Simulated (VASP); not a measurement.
# Cr (Fm-3m) in VASP: further runs

Cr is run at these levels: PBE; tasks: electric field gradients.

Program: VASP 6.6.1. These are calculated values, not measurements. Logs are shortened: lines on timing, memory, paths and dates and some standing lists are left out, and cuts for length are marked.

## 1. The cell of the first run

It takes space group Fm-3m (No. 225, cubic). The conventional cell has a = 3.573 Å, b = 3.573 Å, c = 3.573 Å, α = 90.00°, β = 90.00°, γ = 90.00°. Cr (site symmetry m-3m) has 12 Cr at 2.53 Å within 3.3 Å.

This isn't the form of Cr at room conditions, which is bcc.

## 2. Electric field gradients, PBE, collinear spin, ferromagnetic start (11.41 Å³/atom)

INCAR reads:

```
SYSTEM = Cr
PREC = Accurate ; ENCUT = 520
EDIFF = 1E-8 ; ISMEAR = -1
SIGMA = 0.05 ; LREAL = .False.
LASPH = .True. ; NELM = 150
ALGO = Normal ; ISIF = 2
LWAVE = .False. ; LCHARG = .False.
ISPIN = 2 ; MAGMOM = 3
LORBIT = 11 ; LMAXMIX = 4
GGA = PE ; LEFG = .True.
NBANDS = 16
```

KPOINTS reads:

```
Automatic mesh
0
Gamma
  20 20 20
  0 0 0
```

POSCAR reads:

```
Cr
1.0
    0.0000000000      1.7866194557      1.7866194557
    1.7866194557      0.0000000000      1.7866194557
    1.7866194557      1.7866194557      0.0000000000
Cr
1
Direct
    0.0000000000      0.0000000000      0.0000000000
```

Potentials or basis: VASP PAW PBE potentials, release 64 (Cr_pv).

Launch:

```sh
cat potpaw_PBE.64/Cr_pv/POTCAR > POTCAR
mpirun -np 1 vasp_std > vasp.out
```

OUTCAR:

```text
SYSTEM = Cr
   PREC = Accurate
   ENCUT = 520
   EDIFF = 1E-8
   ISMEAR = -1
   LREAL = .False.
   LASPH = .True.
   NELM = 150
   ISIF = 2
   ISPIN = 2
   LORBIT = 11
   GGA = PE

 ion  position               nearest neighbor table
   1  0.000  0.000  0.000-

  LATTYP: Found a face centered cubic cell.
 ALAT       =     3.5732389114

  Lattice vectors:

 A1 = (   0.0000000000,   1.7866194557,   1.7866194557)
 A2 = (   1.7866194557,   0.0000000000,   1.7866194557)
 A3 = (   1.7866194557,   1.7866194557,   0.0000000000)

Analysis of symmetry for initial positions (statically):
=====================================================================
 Subroutine PRICEL returns:
 Original cell was already a primitive cell.

 Routine SETGRP: Setting up the symmetry group for a
 face centered cubic supercell.

 Subroutine GETGRP returns: Found 48 space group operations
 (whereof 48 operations were pure point group operations)
 out of a pool of 48 trial point group operations.

The static configuration has the point symmetry O_h .

Analysis of symmetry for dynamics (positions and initial velocities):
=====================================================================
 Subroutine PRICEL returns:
 Original cell was already a primitive cell.

 Routine SETGRP: Setting up the symmetry group for a
 face centered cubic supercell.

 Subroutine GETGRP returns: Found 48 space group operations
 (whereof 48 operations were pure point group operations)
 out of a pool of 48 trial point group operations.

The dynamic configuration has the point symmetry O_h .

Analysis of structural, dynamic, and magnetic symmetry:
=====================================================================
 Subroutine PRICEL returns:
 Original cell was already a primitive cell.

 Routine SETGRP: Setting up the symmetry group for a
 face centered cubic supercell.

 Subroutine GETGRP returns: Found 48 space group operations
 (whereof 48 operations were pure point group operations)
 out of a pool of 48 trial point group operations.

The overall configuration has the point symmetry O_h .

 Subroutine INISYM returns: Found 48 space group operations
 (whereof 48 operations are pure point group operations),
 and found     1 'primitive' translations

----------------------------------------------------------------------------------------

                                     Primitive cell

  volume of cell :      11.4058

  direct lattice vectors                    reciprocal lattice vectors
     0.000000000  1.786619456  1.786619456    -0.279858141  0.279858141  0.279858141
     1.786619456  0.000000000  1.786619456     0.279858141 -0.279858141  0.279858141
     1.786619456  1.786619456  0.000000000     0.279858141  0.279858141 -0.279858141

  length of vectors
     2.526661465  2.526661465  2.526661465     0.484728520  0.484728520  0.484728520

  position of ions in fractional coordinates (direct lattice)
     0.000000000  0.000000000  0.000000000

  ion indices of the primitive-cell ions
   primitive index   ion index
                 1           1

----------------------------------------------------------------------------------------

 KPOINTS: Automatic mesh

Automatic generation of k-mesh.
 Grid dimensions read from file:
 generate k-points for:   20   20   20

 Generating k-lattice:

  Cartesian coordinates                     Fractional coordinates (reciprocal lattice)
    -0.013992907  0.013992907  0.013992907     0.050000000  0.000000000  0.000000000
     0.013992907 -0.013992907  0.013992907     0.000000000  0.050000000  0.000000000
     0.013992907  0.013992907 -0.013992907     0.000000000  0.000000000  0.050000000

  Length of vectors
     0.024236426  0.024236426  0.024236426

  Shift w.r.t. Gamma in fractional coordinates (k-lattice)
[... 44 lines left out ...]
   ISTART =      0    job   : 0-new  1-cont  2-samecut
   ICHARG =      2    charge: 1-file 2-atom 10-const
   ISPIN  =      2    spin polarized calculation?
   LNONCOLLINEAR =      F non collinear calculations
   LSORBIT =      F    spin-orbit coupling
   LASPH  =      T    aspherical Exc in radial PAW
   ENCUT  =  520.0 eV  38.22 Ry    6.18 a.u.   4.70  4.70  4.70*2*pi/ulx,y,z
   NELM   =    150;   NELMIN=  2; NELMDL= -5     # of ELM steps
   EDIFF  = 0.1E-07   stopping-criterion for ELM
   LREAL  =      F    real-space projection
   EDIFFG = 0.1E-06   stopping-criterion for IOM
   NSW    =      0    number of steps for IOM
   IBRION =     -1    ionic relax: 0-MD 1-quasi-New 2-CG
   NFREE  =      0    steps in history (QN), initial steepest desc. (CG)
   ISIF   =      2    stress and relaxation
   ISYM   =      2    0-nonsym 1-usesym 2-fastsym
   POTIM  = 0.5000    time-step for ionic-motion
   TEBEG  =    0.0;   TEEND  =   0.0 temperature during run
   PSTRESS=    0.0 pullay stress
   NELECT =      12.0000    total number of electrons
   NUPDOWN=      -1.0000    fix difference up-down
   EMIN   =  10.00;   EMAX   =-10.00  energy-range for DOS
   EFERMI =   0.00;   METHOD = LEGACY
   ISMEAR =    -1;   SIGMA  =   0.05  broadening in eV -4-tet -1-fermi 0-gaus
   EFERMI_NEDOS =   21; number of points for ismear=-14 and -15
   IALGO  =     38    algorithm
   IMIX   =      4    mixing-type and parameters
     AMIX     =   0.40;   BMIX     =  1.00
     AMIX_MAG =   1.60;   BMIX_MAG =  1.00
  volume/ion in A,a.u.               =      11.41        76.97
  Fermi-wavevector in a.u.,A,eV,Ry     =   1.665047  3.146483 37.720545  2.772382
  Thomas-Fermi vector in A             =   2.751485
   LORBIT       =     11    0 simple, 1 ext, 2 COOP (PROOUT), +10 PAW based schemes
   GGA     = PE    functional components
   LHFCALC =     F    Hartree Fock is set to
   AEXX    =    0.0000 exact exchange contribution
   IVDW    =     0    specifies the selected vdW correction
   LEPSILON=     F    determine dielectric tensor
   LRPA    =     F    only Hartree local field effects (RPA)
 spin polarized calculation
  energy-cutoff  :      520.00
  volume of cell :       11.41
 maximum number of plane-waves:       331
   NGX =  9   NGY =  9   NGZ =  9

 number of electron      12.0000004 magnetization      -0.0014099

 number of electron      12.0000004 magnetization       0.0000071

 Free energy of the ion-electron system (eV)
  ---------------------------------------------------
  ext. energy  EPLUGINS =         0.00000000
  ---------------------------------------------------
  free energy    TOTEN  =        -9.11664834 eV

  energy without entropy =       -9.10262578  energy(sigma->0) =       -9.10963706

 E-fermi :  10.8945     XC(G=0): -13.7310

 val. band max:       10.8815409792   @ k =   0.4500   0.1500   0.0500
 cond. band min:      10.8997754613   @ k =  -0.3500   0.4500   0.1000
 fundamental gap:      0.0182344821
 Fermi energy:        10.8944625210

 spin component 1

 k-point     1 :       0.0000    0.0000    0.0000
  band No.  band energies     occupation
      1     -31.3945      1.00000
      2     -31.3945      1.00000
      3     -31.3945      1.00000
      4       3.2611      1.00000
      5      10.4396      0.99989
      6      10.4396      0.99989
[... 435 lines left out ...]
      5      10.3209      0.99999
      6      10.4621      0.99982
[... 8 lines left out ...]
     15      39.4132      0.00000
     16      40.3188      0.00000

 [... further k-points ...]

 spin component 2

 k-point     1 :       0.0000    0.0000    0.0000
  band No.  band energies     occupation
      1     -31.3945      1.00000
      2     -31.3945      1.00000
      3     -31.3945      1.00000
      4       3.2611      1.00000
      5      10.4396      0.99989
      6      10.4396      0.99989
[... 435 lines left out ...]
      5      10.3209      0.99999
      6      10.4621      0.99982
[... 8 lines left out ...]
     15      39.4132      0.00000
     16      40.3188      0.00000

 [... further k-points ...]

------------------------ aborting loop because EDIFF is reached ----------------------------------------

  FORCE on cell =-STRESS in cart. coord.  units (eV):
  Direction    XX          YY          ZZ          XY          YZ          ZX
  --------------------------------------------------------------------------------------
  -------------------------------------------------------------------------------------
  Total        0.7156290      0.7156290      0.7156290     -0.0000000     -0.0000000      0.0000000
  in kB      100.5245993    100.5245993    100.5245993     -0.0000000     -0.0000000      0.0000000
  external PRESSURE =     100.5245993 kB  Pullay stress =       0.0000000 kB

 VOLUME and BASIS-vectors are now :
 -----------------------------------------------------------------------------
  energy-cutoff  :      520.00
  volume of cell :       11.41
      direct lattice vectors                 reciprocal lattice vectors
     0.000000000  1.786619456  1.786619456    -0.279858141  0.279858141  0.279858141
     1.786619456  0.000000000  1.786619456     0.279858141 -0.279858141  0.279858141
     1.786619456  1.786619456  0.000000000     0.279858141  0.279858141 -0.279858141

 POSITION                                       TOTAL-FORCE (eV/Angst)
 -----------------------------------------------------------------------------------
      0.00000      0.00000      0.00000         0.000000     -0.000000      0.000000
 -----------------------------------------------------------------------------------
    total drift:                                0.000000     -0.000000      0.000000

  FREE ENERGIE OF THE ION-ELECTRON SYSTEM (eV)
  ---------------------------------------------------
  free  energy   TOTEN  =        -9.1166483437 eV

  energy  without entropy=       -9.1026257792  energy(sigma->0) =       -9.10963706

 Electric field gradients (V/A^2)
---------------------------------------------------------------------
 ion       V_xx      V_yy      V_zz      V_xy      V_xz      V_yz
---------------------------------------------------------------------
   1       0.000    -0.000     0.000    -0.002    -0.002    -0.002
---------------------------------------------------------------------

 Electric field gradients after diagonalization (V/A^2)
 (convention: |V_zz| > |V_xx| > |V_yy|)
----------------------------------------------------------------------
 ion       V_xx      V_yy      V_zz     asymmetry (V_yy - V_xx)/ V_zz
----------------------------------------------------------------------
   1       0.002     0.002    -0.003       0.000
----------------------------------------------------------------------

           NMR quadrupolar parameters

 Cq : quadrupolar parameter    Cq=e*Q*V_zz/h
 eta: asymmetry parameters     (V_yy - V_xx)/ V_zz
 Q  : nuclear electric quadrupole moment in mb (millibarn)
----------------------------------------------------------------------
 ion       Cq(MHz)       eta       Q (mb)
----------------------------------------------------------------------
   1      -0.000       0.000       1.000
----------------------------------------------------------------------

 total charge

# of ion       s       p       d       tot
------------------------------------------
    1        0.456   6.396   4.248  11.101

 magnetization (x)

# of ion       s       p       d       tot
------------------------------------------
    1        0.000  -0.000   0.000   0.000
```

Wall time 1.7 min (1 thread of Intel Xeon Platinum 8259CL at 2.50GHz (Skylake/Cascade Lake), shared host); peak memory 0.19 GiB.

What came out:

- Free energy: -9.1166 eV
- Pressure: 10.1 GPa
- Band gap on the k mesh: zero (filled and empty bands overlap)
- Net moment: 0.00 μB per cell
- Largest electric field gradient by atom: under 0.05 V/Å² on every atom
- Valence electrons inside the program's atomic spheres: Cr 11.10

Levels at points of the mesh, in eV from the Fermi level:
Spin up:
```
           k point  band 4  band 5  band 6  band 7  band 8  band 9
(0.00, 0.00, 0.00)   -7.63   -0.45   -0.45   -0.45    1.41    1.41
(0.50, 0.00, 0.00)   -4.06   -0.59   -0.59    0.92    2.68    2.68
(0.50, 0.50, 0.00)   -4.33   -3.46    2.65    3.01    3.01    3.91
```
Spin down:
```csv
k point,band 2,band 3,band 4,band 5,band 6,band 7,band 8,band 9,band 10,band 11
"(0.00, 0.00, 0.00)",-42.29,-42.29,-7.63,-0.45,-0.45,-0.45,1.41,1.41,7.58,20.07
"(0.50, 0.00, 0.00)",-42.41,-42.41,-4.06,-0.59,-0.59,0.92,2.68,2.68,7.57,9.86
"(0.50, 0.50, 0.00)",-42.62,-42.62,-4.33,-3.46,2.65,3.01,3.01,3.91,7.57,12.89
```

Caveat: the cell stands under pressure; the moments typed at the start vanished in this run.

## 3. Electric field gradients, PBE, collinear spin, ferromagnetic start (11.64 Å³/atom)

This run uses another cell than the first one, of 11.64 Å³/atom.

INCAR reads:

```
PREC     = Accurate       # precision mode
ENCUT    = 520            # plane-wave cutoff, eV
EDIFF    = 1E-8           # SCF threshold, eV
ISMEAR   = -1             # smearing method
SIGMA    = 0.05           # smearing width, eV
LREAL    = False          # projectors in reciprocal space
LASPH    = True           # aspherical terms in the spheres
NELM     = 150            # most SCF steps
ALGO     = Normal         # electronic algorithm
ISIF     = 2              # what is computed and relaxed
LWAVE    = False          # write WAVECAR
LCHARG   = False          # write CHGCAR
ISPIN    = 2              # spin polarisation
MAGMOM   = 3              # initial moments
LORBIT   = 11             # projections on sites
LMAXMIX  = 4              # l up to which the mixer works
GGA      = PE             # functional
LEFG     = True         
NBANDS   = 16             # bands
```

KPOINTS reads:

```
regular mesh
0
Gamma
  20 20 20
```

POSCAR reads:

```
Cr
1.0
    0.0000000000      1.7989413586      1.7989413586
    1.7989413586      0.0000000000      1.7989413586
    1.7989413586      1.7989413586      0.0000000000
Cr
1
Direct
    0.0000000000      0.0000000000      0.0000000000
```

Potentials or basis: VASP PAW PBE potentials, release 64 (Cr_pv).

Launch:

```sh
cat potpaw_PBE.64/Cr_pv/POTCAR > POTCAR
mpirun -np 1 vasp_std > vasp.out
```

OUTCAR:

```text
PREC = Accurate
   ENCUT = 520
   EDIFF = 1E-8
   ISMEAR = -1
   LREAL = False
   LASPH = True
   NELM = 150
   ISIF = 2
   ISPIN = 2
   LORBIT = 11
   GGA = PE

 ion  position               nearest neighbor table
   1  0.000  0.000  0.000-

  LATTYP: Found a face centered cubic cell.
 ALAT       =     3.5978827172

  Lattice vectors:

 A1 = (   0.0000000000,   1.7989413586,   1.7989413586)
[... 1144 lines left out ...]
  free  energy   TOTEN  =        -9.1275021906 eV

  energy  without entropy=       -9.1129763556  energy(sigma->0) =       -9.12023927

 Electric field gradients (V/A^2)
---------------------------------------------------------------------
 ion       V_xx      V_yy      V_zz      V_xy      V_xz      V_yz
---------------------------------------------------------------------
   1       0.000     0.000    -0.000    -0.002    -0.002    -0.002
---------------------------------------------------------------------

 Electric field gradients after diagonalization (V/A^2)
 (convention: |V_zz| > |V_xx| > |V_yy|)
----------------------------------------------------------------------
 ion       V_xx      V_yy      V_zz     asymmetry (V_yy - V_xx)/ V_zz
----------------------------------------------------------------------
   1       0.002     0.002    -0.003       0.000
----------------------------------------------------------------------

           NMR quadrupolar parameters

 Cq : quadrupolar parameter    Cq=e*Q*V_zz/h
 eta: asymmetry parameters     (V_yy - V_xx)/ V_zz
 Q  : nuclear electric quadrupole moment in mb (millibarn)
----------------------------------------------------------------------
 ion       Cq(MHz)       eta       Q (mb)
----------------------------------------------------------------------
   1      -0.000       0.000       1.000
----------------------------------------------------------------------

 total charge

# of ion       s       p       d       tot
------------------------------------------
    1        0.448   6.384   4.222  11.055

 magnetization (x)

# of ion       s       p       d       tot
------------------------------------------
    1        0.000  -0.000  -0.000  -0.000
```

stdout:

```text
POSCAR found type information on POSCAR Cr
 POSCAR found :  1 types and       1 ions
 scaLAPACK will be used
 LDA part: xc-table for (Slater+PW92), standard interpolation
 POSCAR, INCAR and KPOINTS ok, starting setup
 FFT: planning ... GRIDC
 FFT: planning ... GRID_SOFT
 FFT: planning ... GRID
 WAVECAR not read
 entering main loop
ion   1
```

It took 2.6 min on 1 thread of Intel Xeon Platinum 8259CL at 2.50GHz (Skylake/Cascade Lake), shared host; peak memory 0.19 GiB.

What came out:

```yaml
Free_energy: -9.1275 eV
Pressure: 4.5 GPa
Band_gap_on_the_k_mesh: zero (filled and empty bands overlap)
Net_moment: 0.00 μB per cell
Largest_electric_field_gradient_by_atom: under 0.05 V/Å² on every atom
Valence_electrons_inside_the_program's_atomic_spheres: Cr 11.05
```

Caveat: the cell stands under pressure; the moments typed at the start vanished in this run.
